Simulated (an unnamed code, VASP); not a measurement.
# NbRh in VASP and in the unnamed code

```xyz
2
Lattice="2.8036 0.0000 0.0000 0.0000 2.8036 0.0000 0.0000 0.0000 3.7575" Properties=species:S:1:pos:R:3 pbc="T T T"
Nb    0.0000    0.0000    0.0000
Rh    1.4018    1.4018    1.8788
```

Change from the starting cell: volume scaled by 0.96, crystal datasets.

Alike in both runs: task electric field gradients; functional PBEsol; k mesh 14 × 14 × 11; occupations fermi-dirac, width 0.05 eV; no spin polarisation.

|  | VASP | unnamed code |
| --- | --- | --- |
| version | VASP 6.6.1 | unnamed code |
| potentials or method | VASP PAW PBE potentials, release 64 (Nb_sv, Rh_pv), cutoff 520 eV | all-electron PAW with datasets made for the crystal, scalar-relativistic |

|  | VASP | unnamed code | unnamed code less VASP |
| --- | --- | --- | --- |
| pressure (GPa) | 9.8 | 10.0 | +0.24 |
| traceless stress, the component that is largest in VASP (GPa) | 1.91 | 1.94 | +0.030 |
| size of Vzz on the site where it differs most (V/Å²) | 27.3 | 21.3 | -5.98 |

VASP's potentials were made for PBE, not for PBEsol. The unnamed code ran all-electron here, and VASP with PAW potentials.

Run times:

- unnamed code: 32 s of wall time on 1 thread of an Intel Xeon 6975P-C (Granite Rapids), started by `dft run input.yaml --threads 1 --pin off --max-ram 3072MiB --backend cpu --events-out ev --progress --plain --runs-dir out`.

Each time is that of a single run on a host shared with other jobs, which can slow it. A run may also have computed things that aren't shown. The unnamed code was a development build. These times show the scale of the cost.
